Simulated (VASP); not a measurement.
# Ir (I4/mmm) in VASP: further runs, part 2 of 2

VASP 6.6.1. Earlier steps stand in the parts before.

### 4 Electric field gradients, PBEsol (zz strain of -1 %)

Contents of INCAR:

```
  PREC = Accurate
  ENCUT = 400
  EDIFF = 1E-8
  ISMEAR = -1
  SIGMA = 0.05
  LREAL = False
  LASPH = True
  NELM = 120
  ALGO = Normal
  ISIF = 2
  LWAVE = False
  LCHARG = False
  GGA = PS
  LEFG = True
  NBANDS = 10
  GGA_COMPAT = False
```

Contents of KPOINTS:

```
Automatic mesh
0
Gamma
  18 18 18
```

Contents of POSCAR:

```
Ir
1.0
    0.0000000000      1.9197000000      1.9005030000
    1.9197000000      0.0000000000      1.9005030000
    1.9197000000      1.9197000000      0.0000000000
Ir
1
Direct
    0.0000000000      0.0000000000      0.0000000000
```

Potentials or basis: VASP PAW PBE potentials, release 64 (Ir).

The run is started by

```
cat potpaw_PBE.64/Ir/POTCAR > POTCAR
mpirun -np 1 vasp_std > vasp.out
```

OUTCAR:

```text
PREC = Accurate
   ENCUT = 400
   EDIFF = 1E-8
   ISMEAR = -1
   LREAL = False
   LASPH = True
   NELM = 120
   ISIF = 2
   GGA = PS

 ion  position               nearest neighbor table
   1  0.000  0.000  0.000-

  LATTYP: Found a body centered tetragonal cell.
 ALAT       =     2.7148657757
 C/A-ratio  =     1.4000714267

  Lattice vectors:

 A1 = (   0.0000000000,  -1.9197000000,  -1.9005030000)
 A2 = (   0.0000000000,   1.9197000000,  -1.9005030000)
 A3 = (   1.9197000000,   0.0000000000,   1.9005030000)

Analysis of symmetry for initial positions (statically):
=====================================================================
 Subroutine PRICEL returns:
 Original cell was already a primitive cell.

 Routine SETGRP: Setting up the symmetry group for a
[... 494 lines left out ...]
  in kB        9.2106438      9.2106438     49.5914835      0.0000000      0.0000000      0.0000000
  external PRESSURE =      22.6709237 kB  Pullay stress =       0.0000000 kB

 VOLUME and BASIS-vectors are now :
 -----------------------------------------------------------------------------
  energy-cutoff  :      400.00
  volume of cell :       14.01
      direct lattice vectors                 reciprocal lattice vectors
     0.000000000  1.919700000  1.900503000    -0.260457363  0.260457363  0.263088246
     1.919700000  0.000000000  1.900503000     0.260457363 -0.260457363  0.263088246
     1.919700000  1.919700000  0.000000000     0.260457363  0.260457363 -0.263088246

 POSITION                                       TOTAL-FORCE (eV/Angst)
 -----------------------------------------------------------------------------------
      0.00000      0.00000      0.00000         0.000000     -0.000000      0.000000
 -----------------------------------------------------------------------------------
    total drift:                               -0.000000      0.000000      0.000000

  FREE ENERGIE OF THE ION-ELECTRON SYSTEM (eV)
  ---------------------------------------------------
  free  energy   TOTEN  =        -9.8233961143 eV

  energy  without entropy=       -9.8153322463  energy(sigma->0) =       -9.81936418

 Electric field gradients (V/A^2)
---------------------------------------------------------------------
 ion       V_xx      V_yy      V_zz      V_xy      V_xz      V_yz
---------------------------------------------------------------------
   1       3.930     3.930    -7.861     0.000     0.000     0.000
---------------------------------------------------------------------

 Electric field gradients after diagonalization (V/A^2)
 (convention: |V_zz| > |V_xx| > |V_yy|)
----------------------------------------------------------------------
 ion       V_xx      V_yy      V_zz     asymmetry (V_yy - V_xx)/ V_zz
----------------------------------------------------------------------
   1       3.931     3.930    -7.861       0.000
----------------------------------------------------------------------

           NMR quadrupolar parameters

 Cq : quadrupolar parameter    Cq=e*Q*V_zz/h
 eta: asymmetry parameters     (V_yy - V_xx)/ V_zz
 Q  : nuclear electric quadrupole moment in mb (millibarn)
----------------------------------------------------------------------
 ion       Cq(MHz)       eta       Q (mb)
----------------------------------------------------------------------
   1      -0.019       0.000       1.000
----------------------------------------------------------------------
```

stdout:

```text
POSCAR found type information on POSCAR Ir
 POSCAR found :  1 types and       1 ions
 scaLAPACK will be used
 -----------------------------------------------------------------------------
|                                                                             |
|                                                                             |
|     You enforced a specific xc type in the INCAR file but a different       |
|     I HOPE YOU KNOW WHAT YOU ARE DOING!                                     |
|                                                                             |
 -----------------------------------------------------------------------------

 LDA part: xc-table for (Slater+PW92), standard interpolation
 POSCAR, INCAR and KPOINTS ok, starting setup
 FFT: planning ... GRIDC
 FFT: planning ... GRID_SOFT
 FFT: planning ... GRID
 WAVECAR not read
 entering main loop
ion   1
```

It took 43 s on 1 thread of Intel Xeon 8481C, shared host; peak memory 0.16 GiB.

What came out:

- Free energy: -9.8234 eV
- Pressure: 2.3 GPa
- Band gap on the k mesh: zero (an odd number of electrons rules out a gap without spin polarisation)
- Largest electric field gradient by atom: Ir -7.9 V/Å²

Electric field gradients, principal values (V/Å²):
```tsv
atom	least	middle	greatest (by size)
1 Ir	3.930	3.931	-7.861
```

Caveat: the cell differs from its parent crystal (zz strain of -1 %); without QUAD_EFG the Cq values of the log hold for a quadrupole moment of 1 mb, not for the nuclei; the PAW data sets were made with another functional, which shifts forces and pressure a little; spin-orbit coupling is left out, which moves the levels of the heavy elements.

### 5 Summary

| cell | gap on the mesh (eV) | pressure (GPa) |
| --- | --- | --- |
| a = 2.742, b = 2.742, c = 2.769 Å, angles 59.7, 59.7, 60.7°, 1 atom | none | -15.2 |
| a = 2.701, b = 2.701, c = 2.688 Å, angles 60.2, 60.2, 59.7°, 1 atom | none | 6.4 |
| a = 2.701, b = 2.701, c = 2.715 Å, angles 59.8, 59.8, 60.3°, 1 atom | none | 2.3 |

Alike in all rows: task electric field gradients; level PBEsol; potentials or basis VASP PAW PBE potentials, release 64 (Ir); no spin polarisation; k mesh 18 × 18 × 18; cutoff (eV) 400; smearing fermi-dirac 0.05 eV.

Caveats: the PAW data sets were made with another functional, which shifts forces and pressure a little; spin-orbit coupling is left out, which moves the levels of the heavy elements; the stress differs along the axes, from -17 to -11 GPa (at least some runs); the cell stands under pressure (at least some runs).

Total energies depend on the potentials used, so only differences within one code and one set of settings carry meaning.
